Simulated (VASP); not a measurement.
Wanted: the native input for a VASP 6.6.1 run.

| Item | Value |
| --- | --- |
| Task | single point |
| Functional | PBE |
| Dispersion | D3(BJ) |
| Potentials or basis | VASP PAW PBE potentials, release 64 (Te, Pt) |
| Cutoff | 400 eV |
| k mesh | 9 × 9 × 1 |
| Occupations | gaussian, width 0.02 eV |
| Spin | no spin polarisation |
| Dipole correction | yes |
| Further INCAR settings | ALGO = Normal; EDIFF = 1e-06; NBANDS = 18; NELMDL = -8 |

The structure of Te2Pt lies in POSCAR:

```
Te2Pt
1.0
    3.8680000000      0.0000000000      0.0000000000
   -1.9340000000      3.3497862618      0.0000000000
    0.0000000000      0.0000000000     31.4383923286
Te Pt
2 1
Direct
    0.6666666667      0.3333333333      0.4551980908
    0.3333333333      0.6666666667      0.5448019092
    0.0000000000      0.0000000000      0.5000000000
```

One way to write it, as run:

INCAR

```
SYSTEM = Te2Pt
ALGO = Normal
DIPOL = 0.5 0.5 0.500
EDIFF = 1E-6
ENCUT = 400
GGA = PE
GGA_COMPAT = .FALSE.
IDIPOL = 3
ISIF = 2
ISMEAR = 0
IVDW = 12
LASPH = .TRUE.
LCHARG = .FALSE.
LDIPOL = .TRUE.
LREAL = .FALSE.
LWAVE = .FALSE.
NBANDS = 18
NELM = 120
NELMDL = -8
PREC = Accurate
SIGMA = 0.02
```

KPOINTS

```
k-points
0
G
  9 9 1
  0 0 0
```

Potentials or basis: VASP PAW PBE potentials, release 64 (Te, Pt).

The run is started by

```console
$ cat potpaw_PBE.64/Te/POTCAR potpaw_PBE.64/Pt/POTCAR > POTCAR
$ mpirun -np 1 vasp_std > vasp.out
```

It gave:

The largest force is 0.669 eV/Å. The band gap on the k mesh is 0.49 eV (least direct gap 1.24 eV) and the dispersion energy per atom is -0.365 eV.

Caveat: spin-orbit coupling is left out, which moves the levels of the heavy elements.

It took 2.6 min on 1 thread of Intel(R) Xeon(R) Processor (Emerald Rapids), with other jobs on the host, peak memory 0.44 GiB.
